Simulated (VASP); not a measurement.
# Ta (Im-3m) in VASP: single point with PBE

Aim: the single point of Ta with PBE.

All numbers are computed with VASP 6.6.1; they aren't measurements. Logs are shortened: lines on timing, memory, paths and dates and some standing lists are left out, and cuts for length are marked.

## (1) The cell of the first run

It takes space group Im-3m (No. 229, cubic). Conventional cell: a = 3.319 Å, b = 3.319 Å, c = 3.319 Å, α = 90.00°, β = 90.00°, γ = 90.00°. Ta (site symmetry m-3m) has 14 Ta at 2.87 to 3.32 Å within 3.8 Å.

## (2) Single point, PBE

INCAR

```
PREC     = Accurate       # precision mode
ENCUT    = 500            # plane-wave cutoff, eV
EDIFF    = 1E-6           # SCF threshold, eV
ISMEAR   = 0              # smearing method
SIGMA    = 0.1            # smearing width, eV
LREAL    = False          # projectors in reciprocal space
LASPH    = True           # aspherical terms in the spheres
NELM     = 120            # most SCF steps
ALGO     = Normal         # electronic algorithm
ISIF     = 2              # what is computed and relaxed
LWAVE    = False          # write WAVECAR
LCHARG   = False          # write CHGCAR
GGA      = PE             # functional
NBANDS   = 12             # bands
GGA_COMPAT= False
```

KPOINTS

```
regular mesh
0
Gamma
  18 18 18
```

POSCAR

```
Ta
1.0
   -1.6594715868      1.6594715868      1.6594715868
    1.6594715868     -1.6594715868      1.6594715868
    1.6594715868      1.6594715868     -1.6594715868
Ta
1
Direct
    0.0000000000      0.0000000000      0.0000000000
```

Potentials or basis: VASP PAW PBE potentials, release 64 (Ta_pv).

Command:

```bash
$ cat potpaw_PBE.64/Ta_pv/POTCAR > POTCAR
$ mpirun -np 1 vasp_std > vasp.out
```

OUTCAR:

```text
PREC = Accurate
   ENCUT = 500
   EDIFF = 1E-6
   ISMEAR = 0
   LREAL = False
   LASPH = True
   NELM = 120
   ISIF = 2
   GGA = PE

 ion  position               nearest neighbor table
   1  0.000  0.000  0.000-

  LATTYP: Found a body centered cubic cell.
 ALAT       =     3.3189431736

  Lattice vectors:

 A1 = (  -1.6594715868,   1.6594715868,   1.6594715868)
 A2 = (   1.6594715868,  -1.6594715868,   1.6594715868)
 A3 = (   1.6594715868,   1.6594715868,  -1.6594715868)

Analysis of symmetry for initial positions (statically):
=====================================================================
 Subroutine PRICEL returns:
 Original cell was already a primitive cell.

 Routine SETGRP: Setting up the symmetry group for a
 body centered cubic supercell.

 Subroutine GETGRP returns: Found 48 space group operations
 (whereof 48 operations were pure point group operations)
 out of a pool of 48 trial point group operations.

The static configuration has the point symmetry O_h .

Analysis of symmetry for dynamics (positions and initial velocities):
=====================================================================
 Subroutine PRICEL returns:
 Original cell was already a primitive cell.

 Routine SETGRP: Setting up the symmetry group for a
 body centered cubic supercell.

 Subroutine GETGRP returns: Found 48 space group operations
 (whereof 48 operations were pure point group operations)
 out of a pool of 48 trial point group operations.

The dynamic configuration has the point symmetry O_h .

 Subroutine INISYM returns: Found 48 space group operations
 (whereof 48 operations are pure point group operations),
 and found     1 'primitive' translations

----------------------------------------------------------------------------------------

                                     Primitive cell

  volume of cell :      18.2797

  direct lattice vectors                    reciprocal lattice vectors
    -1.659471587  1.659471587  1.659471587     0.000000000  0.301300730  0.301300730
     1.659471587 -1.659471587  1.659471587     0.301300730  0.000000000  0.301300730
     1.659471587  1.659471587 -1.659471587     0.301300730  0.301300730  0.000000000

  length of vectors
     2.874289102  2.874289102  2.874289102     0.426103578  0.426103578  0.426103578

  position of ions in fractional coordinates (direct lattice)
     0.000000000  0.000000000  0.000000000

  ion indices of the primitive-cell ions
   primitive index   ion index
                 1           1

----------------------------------------------------------------------------------------

 KPOINTS: regular mesh

Automatic generation of k-mesh.
 Grid dimensions read from file:
 generate k-points for:   18   18   18

 Generating k-lattice:

  Cartesian coordinates                     Fractional coordinates (reciprocal lattice)
     0.000000000  0.016738929  0.016738929     0.055555556  0.000000000  0.000000000
     0.016738929  0.000000000  0.016738929     0.000000000  0.055555556  0.000000000
     0.016738929  0.016738929  0.000000000     0.000000000  0.000000000  0.055555556

  Length of vectors
     0.023672421  0.023672421  0.023672421

  Shift w.r.t. Gamma in fractional coordinates (k-lattice)
     0.000000000  0.000000000  0.000000000

 Subroutine IBZKPT returns following result:
 ===========================================

 Found    195 irreducible k-points:

 Following reciprocal coordinates:
            Coordinates               Weight
  0.000000  0.000000  0.000000      1.000000
  0.055556  0.000000  0.000000     12.000000
  0.111111  0.000000  0.000000     12.000000
  0.166667  0.000000  0.000000     12.000000
  0.222222  0.000000  0.000000     12.000000
  0.277778  0.000000  0.000000     12.000000
[... 16 lines left out ...]
  0.333333  0.111111  0.000000     48.000000
  0.388889  0.111111  0.000000     48.000000
 [... further k-points ...]
   k-points           NKPTS =    195   k-points in BZ     NKDIM =    195   number of bands    NBANDS=     12
   number of dos      NEDOS =    301   number of ions     NIONS =      1
   total plane-waves  NPLWV =  13824
   dimension x,y,z NGX =    24 NGY =   24 NGZ =   24
   dimension x,y,z NGXF=    48 NGYF=   48 NGZF=   48
   ions per type =               1
   NGX,Y,Z   is equivalent  to a cutoff of  13.88, 13.88, 13.88 a.u.
   NGXF,Y,Z  is equivalent  to a cutoff of  27.76, 27.76, 27.76 a.u.
 SYSTEM =  unknown system
   PREC   = accura    normal or accurate (medium, high low for compatibility)
   ISTART =      0    job   : 0-new  1-cont  2-samecut
   ICHARG =      2    charge: 1-file 2-atom 10-const
   ISPIN  =      1    spin polarized calculation?
   LNONCOLLINEAR =      F non collinear calculations
   LSORBIT =      F    spin-orbit coupling
   LASPH  =      T    aspherical Exc in radial PAW
   ENCUT  =  500.0 eV  36.75 Ry    6.06 a.u.   5.24  5.24  5.24*2*pi/ulx,y,z
   NELM   =    120;   NELMIN=  2; NELMDL= -5     # of ELM steps
   EDIFF  = 0.1E-05   stopping-criterion for ELM
   LREAL  =      F    real-space projection
   EDIFFG = 0.1E-04   stopping-criterion for IOM
   NSW    =      0    number of steps for IOM
   IBRION =     -1    ionic relax: 0-MD 1-quasi-New 2-CG
   NFREE  =      0    steps in history (QN), initial steepest desc. (CG)
   ISIF   =      2    stress and relaxation
   ISYM   =      2    0-nonsym 1-usesym 2-fastsym
   POTIM  = 0.5000    time-step for ionic-motion
   TEBEG  =    0.0;   TEEND  =   0.0 temperature during run
   PSTRESS=    0.0 pullay stress
   NELECT =      11.0000    total number of electrons
   NUPDOWN=      -1.0000    fix difference up-down
   EMIN   =  10.00;   EMAX   =-10.00  energy-range for DOS
   EFERMI =   0.00;   METHOD = LEGACY
   ISMEAR =     0;   SIGMA  =   0.10  broadening in eV -4-tet -1-fermi 0-gaus
   EFERMI_NEDOS =   21; number of points for ismear=-14 and -15
   IALGO  =     38    algorithm
   IMIX   =      4    mixing-type and parameters
     AMIX     =   0.40;   BMIX     =  1.00
     AMIX_MAG =   1.60;   BMIX_MAG =  1.00
  volume/ion in A,a.u.               =      18.28       123.36
  Fermi-wavevector in a.u.,A,eV,Ry     =   1.382131  2.611849 25.991024  1.910286
  Thomas-Fermi vector in A             =   2.506851
   LORBIT       =      0    0 simple, 1 ext, 2 COOP (PROOUT), +10 PAW based schemes
   GGA     = PE    functional components
   LHFCALC =     F    Hartree Fock is set to
   AEXX    =    0.0000 exact exchange contribution
   IVDW    =     0    specifies the selected vdW correction
   LEPSILON=     F    determine dielectric tensor
   LRPA    =     F    only Hartree local field effects (RPA)
 non-spin polarized calculation
 Gauss-broadening in eV      SIGMA  =   0.10
  energy-cutoff  :      500.00
  volume of cell :       18.28
 maximum number of plane-waves:       478
 NGX is ok and might be reduce to    24

 number of electron      11.0000001 magnetization

 Free energy of the ion-electron system (eV)
  ---------------------------------------------------
  ext. energy  EPLUGINS =         0.00000000
  ---------------------------------------------------
  free energy    TOTEN  =       -11.81619823 eV

  energy without entropy =      -11.81011115  energy(sigma->0) =      -11.81315469

 E-fermi :   5.3772     XC(G=0): -12.5426

 val. band max:        5.3564435915   @ k =   0.1111   0.1111   0.0000
 cond. band min:       5.3794503462   @ k =   0.3333   0.1667   0.0556
 fundamental gap:      0.0230067547
 Fermi energy:         5.3771974955

 k-point     1 :       0.0000    0.0000    0.0000
  band No.  band energies     occupation
      1     -27.7621      2.00000
      2     -27.7621      2.00000
      3     -27.7621      2.00000
      4      -2.4923      2.00000
      5       6.1022      0.00000
      6       6.1022      0.00000
      7       6.1022      0.00000
      8       9.3230      0.00000
      9       9.3230      0.00000
     10      20.0152      0.00000
     11      20.3081      0.00000
     12      20.3081      0.00000

 k-point     2 :       0.0556    0.0000    0.0000
  band No.  band energies     occupation
      1     -27.7987      2.00000
      2     -27.7734      2.00000
      3     -27.7623      2.00000
      4      -2.3563      2.00000
      5       6.0135      0.00000
      6       6.0773      0.00000
      7       6.2349      0.00000
      8       9.1776      0.00000
      9       9.3232      0.00000
     10      20.0154      0.00000
     11      20.4309      0.00000
     12      20.5468      0.00000

 k-point     3 :       0.1111    0.0000    0.0000
  band No.  band energies     occupation
      1     -27.9031      2.00000
      2     -27.8058      2.00000
      3     -27.7628      2.00000
      4      -1.9621      2.00000
      5       5.7692      0.00000
      6       5.9719      0.00000
      7       6.6289      0.00000
      8       8.8719      0.00000
      9       9.3312      0.00000
     10      20.0148      0.00000
     11      20.7384      0.00000
     12      21.2395      0.00000
[... 286 lines left out ...]
 k-point    23 :       0.3333    0.1111    0.0000
  band No.  band energies     occupation
      1     -28.7343      2.00000
      2     -28.1166      2.00000
      3     -27.8164      2.00000
      4       1.3597      2.00000
      5       4.1165      2.00000
      6       5.4172      0.57158
      7       9.0040      0.00000
      8      10.1548      0.00000
      9      12.1408      0.00000
     10      17.6298      0.00000
     11      18.9842      0.00000
     12      20.0252      0.00000

 k-point    24 :       0.3889    0.1111    0.0000
  band No.  band energies     occupation
      1     -28.8105      2.00000
      2     -28.1544      2.00000
      3     -27.8177      2.00000
      4       1.4390      2.00000
      5       3.9849      2.00000
      6       5.9835      0.00000
      7       9.0689      0.00000
      8      10.3359      0.00000
      9      13.1221      0.00000
     10      16.6494      0.00000
     11      18.2631      0.00000
     12      20.0224      0.00000

 [... further k-points ...]
[... 5 lines left out ...]
  --------------------------------------------------------------------------------------
  -------------------------------------------------------------------------------------
  Total        0.0073668      0.0073668      0.0073668     -0.0000000     -0.0000000      0.0000000
  in kB        0.6456824      0.6456824      0.6456824     -0.0000000     -0.0000000      0.0000000
  external PRESSURE =       0.6456824 kB  Pullay stress =       0.0000000 kB

 VOLUME and BASIS-vectors are now :
 -----------------------------------------------------------------------------
  energy-cutoff  :      500.00
  volume of cell :       18.28
      direct lattice vectors                 reciprocal lattice vectors
    -1.659471587  1.659471587  1.659471587     0.000000000  0.301300730  0.301300730
     1.659471587 -1.659471587  1.659471587     0.301300730  0.000000000  0.301300730
     1.659471587  1.659471587 -1.659471587     0.301300730  0.301300730  0.000000000

 POSITION                                       TOTAL-FORCE (eV/Angst)
 -----------------------------------------------------------------------------------
      0.00000      0.00000      0.00000         0.000000     -0.000000      0.000000
 -----------------------------------------------------------------------------------
    total drift:                                0.000000      0.000000     -0.000000

  FREE ENERGIE OF THE ION-ELECTRON SYSTEM (eV)
  ---------------------------------------------------
  free  energy   TOTEN  =       -11.8161982346 eV

  energy  without entropy=      -11.8101111488  energy(sigma->0) =      -11.81315469
```

It took 19 s on 1 thread of Intel Xeon (Emerald Rapids), shared host; peak memory 0.17 GiB.

Results:

| Property | Result |
| --- | --- |
| Free energy | -11.8162 eV |
| Pressure | 0.1 GPa |
| Band gap on the k mesh | zero (an odd number of electrons rules out a gap without spin polarisation) |

Caveat: spin-orbit coupling is left out, which moves the levels of the heavy elements.

The gap in the log of VASP goes by the Fermi energy; the results here count the filled bands.